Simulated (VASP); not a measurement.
A run of VASP 6.6.1 is set up as follows.

The input INCAR:

```
PREC     = Accurate       # precision mode
ENCUT    = 500            # plane-wave cutoff, eV
EDIFF    = 1E-6           # SCF threshold, eV
ISMEAR   = 0              # smearing method
SIGMA    = 0.2            # smearing width, eV
LREAL    = F              # projectors in reciprocal space
LASPH    = T              # aspherical terms in the spheres
NELM     = 120            # most SCF steps
ALGO     = Normal         # electronic algorithm
ISIF     = 2              # what is computed and relaxed
LWAVE    = F              # write WAVECAR
LCHARG   = T              # write CHGCAR
GGA      = PE             # functional
LELF     = T              # ELF
LVHAR    = T            
NBANDS   = 32             # bands
GGA_COMPAT= F
```

KPOINTS

```
regular mesh
0
Gamma
  4 4 3
```

File POSCAR:

```
Al2W3
1.0
    4.7001720463     -0.0000000031      0.0000000000
   -2.3500860205      4.0704683958      0.0000000000
    0.0000000000      0.0000000000      5.1506478367
Al W
2 3
Direct
    0.3333333333      0.6666666667      0.5000000000
    0.6666666667      0.3333333333      0.5000000000
    0.3333333333      0.6666666667      0.0000000000
    0.6666666667      0.3333333333      0.0000000000
    0.0000000000      0.0000000000      0.0000000000
```

Potentials or basis: VASP PAW PBE potentials, release 64 (Al, W_sv).

The run is started by

```console
$ cat potpaw_PBE.64/Al/POTCAR potpaw_PBE.64/W_sv/POTCAR > POTCAR
$ mpirun -np 1 vasp_std > vasp.out
```

Task: What does it give for the band gap on the k mesh?

Result: Zero (bands 24 and 25 overlap by 0.36 eV).

Task: Estimate the pressure.

Result: 0.7 GPa.

Stress tensor (GPa, compression positive):
```
1.08 0.00 0.00
0.00 1.08 0.00
0.00 0.00 0.07
```

Caveat: the k points lie up to 0.41 Å⁻¹ apart; spin-orbit coupling is left out, which moves the levels of the heavy elements.

Timing: the PBE single point behind this (5 atoms in its input) needed 36 s on one MPI rank of Intel Xeon 8481C. The host was shared, so the time is rough.
